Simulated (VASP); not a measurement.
A run of VASP 6.6.1:

File INCAR:

```
PREC = Accurate
ENCUT = 600
EDIFF = 1E-6
ISMEAR = -1
SIGMA = 0.1
LREAL = False
LASPH = True
NELM = 120
ALGO = Normal
ISIF = 2
LWAVE = False
LCHARG = True
GGA = B5
ALDAX = 1.0
AGGAX = 1.0
AGGAC = 1.0
ALDAC = 0.0
LELF = True
LVHAR = True
NBANDS = 28
GGA_COMPAT = False
```

Contents of KPOINTS:

```
Automatic mesh
0
Gamma
  6 6 6
```

The input POSCAR:

```
Ta3Re
1.0
    0.0000000000      3.2375172000      3.2375172000
    3.2375172000      0.0000000000      3.2375172000
    3.2375172000      3.2375172000      0.0000000000
Ta Re
3 1
Direct
    0.2500000000      0.2500000000      0.2500000000
    0.7500000000      0.7500000000      0.7500000000
    0.5000000000      0.5000000000      0.5000000000
    0.0000000000      0.0000000000      0.0000000000
```

Potentials or basis: VASP PAW PBE potentials, release 64 (Ta_pv, Re).

Launch:

```console
$ cat potpaw_PBE.64/Ta_pv/POTCAR potpaw_PBE.64/Re/POTCAR > POTCAR
$ mpirun -np 1 vasp_std > vasp.out
```

Hardware: 1 thread of Intel Xeon 8259CL (shared host).

Task: How long does it take, and how much memory?

Result: Wall time 66 s on 1 thread of Intel Xeon 8259CL (shared host), peak memory 0.25 GiB. Counts: scf iterations 13, k points 16.
